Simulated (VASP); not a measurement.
A run of VASP 6.6.1 is set up as follows.

The input INCAR:

```
SYSTEM = Cr2CoF4
PREC     = Accurate       ! precision mode
ENCUT    = 520            ! plane-wave cutoff, eV
EDIFF    = 1E-6           ! SCF threshold, eV
ISMEAR   = -1             ! smearing method
SIGMA    = 0.1            ! smearing width, eV
LREAL    = .FALSE.        ! projectors in reciprocal space
LASPH    = .TRUE.         ! aspherical terms in the spheres
NELM     = 100            ! most SCF steps
ALGO     = Fast           ! electronic algorithm
ISIF     = 2              ! what is computed and relaxed
LWAVE    = .FALSE.        ! write WAVECAR
LCHARG   = .TRUE.         ! write CHGCAR
LELF     = .TRUE.         ! ELF
LVHAR    = .TRUE.       
NBANDS   = 74             ! bands
```

File KPOINTS:

```
Automatic mesh
0
G
  7 7 7
  0 0 0
```

POSCAR

```
Cr2CoF4
1.0
    0.0000000000      4.3476012800      4.3476012800
    4.3476012800      0.0000000000      4.3476012800
    4.3476012800      4.3476012800      0.0000000000
Co Cr F
2 4 8
Direct
    0.1250000000      0.1250000000      0.1250000000
    0.8750000000      0.8750000000      0.8750000000
    0.5000000000      0.5000000000      0.5000000000
    0.0000000000      0.5000000000      0.5000000000
    0.5000000000      0.5000000000      0.0000000000
    0.5000000000      0.0000000000      0.5000000000
    0.2610000000      0.2610000000      0.2610000000
    0.2830000000      0.7390000000      0.7390000000
    0.2610000000      0.2610000000      0.7170000000
    0.7390000000      0.2830000000      0.7390000000
    0.7170000000      0.2610000000      0.2610000000
    0.7390000000      0.7390000000      0.7390000000
    0.2610000000      0.7170000000      0.2610000000
    0.7390000000      0.7390000000      0.2830000000
```

Potentials or basis: VASP PAW LDA potentials, release 64 (Co, Cr_pv, F).

Launch:

```bash
$ cat potpaw_LDA.64/Co/POTCAR potpaw_LDA.64/Cr_pv/POTCAR potpaw_LDA.64/F/POTCAR > POTCAR
$ mpirun -np 1 vasp_std > vasp.out
```

(1) Estimate the largest force.

(2) What does it give for the pressure?

(3) Predict the band gap on the k mesh.

Answers

(1) 0.133 eV/Å.

(2) -10.3 GPa.

(3) zero (bands 61 and 62 overlap by 0.03 eV).

Caveat: the cell stands under tension; the run has no spin polarisation; semilocal functionals often make such compounds metallic where correlation or magnetic order opens a gap, which also shifts bond lengths.

Timing: the LDA single point behind this (14 atoms in its input) took 15 min of wall time on one MPI rank of AMD EPYC 9R45 (Zen 5). The host was shared with other jobs.
